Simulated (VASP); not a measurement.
Input of a VASP 6.6.1 run:

The input INCAR:

```
SYSTEM = Ba2MnWCl6
ALGO = Normal
EDIFF = 1E-6
ENCUT = 500
GGA = PE
GGA_COMPAT = .FALSE.
ISIF = 2
ISMEAR = -1
LASPH = .TRUE.
LCHARG = .TRUE.
LELF = .TRUE.
LREAL = .FALSE.
LVHAR = .TRUE.
LWAVE = .FALSE.
NBANDS = 56
NELM = 120
PREC = Accurate
SIGMA = 0.1
```

Contents of KPOINTS:

```
k-points
0
G
  3 3 3
  0 0 0
```

POSCAR

```
Ba2MnWCl6
1.0
    0.0000000000      5.0203140000      5.0203140000
    5.0203140000      0.0000000000      5.0203140000
    5.0203140000      5.0203140000      0.0000000000
Ba Cl Mn W
2 6 1 1
Direct
    0.2500000000      0.2500000000      0.2500000000
    0.7500000000      0.7500000000      0.7500000000
    0.7500000000      0.2500000000      0.2500000000
    0.2500000000      0.7500000000      0.2500000000
    0.2500000000      0.7500000000      0.7500000000
    0.7500000000      0.2500000000      0.7500000000
    0.2500000000      0.2500000000      0.7500000000
    0.7500000000      0.7500000000      0.2500000000
    0.0000000000      0.0000000000      0.0000000000
    0.5000000000      0.5000000000      0.5000000000
```

Potentials or basis: VASP PAW PBE potentials, release 64 (Ba_sv, Cl, Mn_pv, W_sv).

Run with:

```console
$ cat potpaw_PBE.64/Ba_sv/POTCAR potpaw_PBE.64/Cl/POTCAR potpaw_PBE.64/Mn_pv/POTCAR potpaw_PBE.64/W_sv/POTCAR > POTCAR
$ mpirun -np 1 vasp_std > vasp.out
```

Predict the pressure.

-3.5 GPa.

Estimate the band gap on the k mesh.

zero (an odd number of electrons rules out a gap without spin polarisation).

Caveat: the k points lie up to 0.36 Å⁻¹ apart, too coarse for converged energies and pressures of a metal; spin-orbit coupling is left out, which moves the levels of the heavy elements; an odd number of electrons without spin polarisation forces a metal; a magnetic or distorted state may lie lower; the run has no spin polarisation; semilocal functionals often make such compounds metallic where correlation or magnetic order opens a gap, which also shifts bond lengths. Spin polarisation is off, so any magnetic state and its effect on volume and gap are missing.

The PBE single point behind this (10 atoms in its input) took 70 s of wall time on one MPI rank of Intel Xeon 8481C. The host was shared with other jobs.
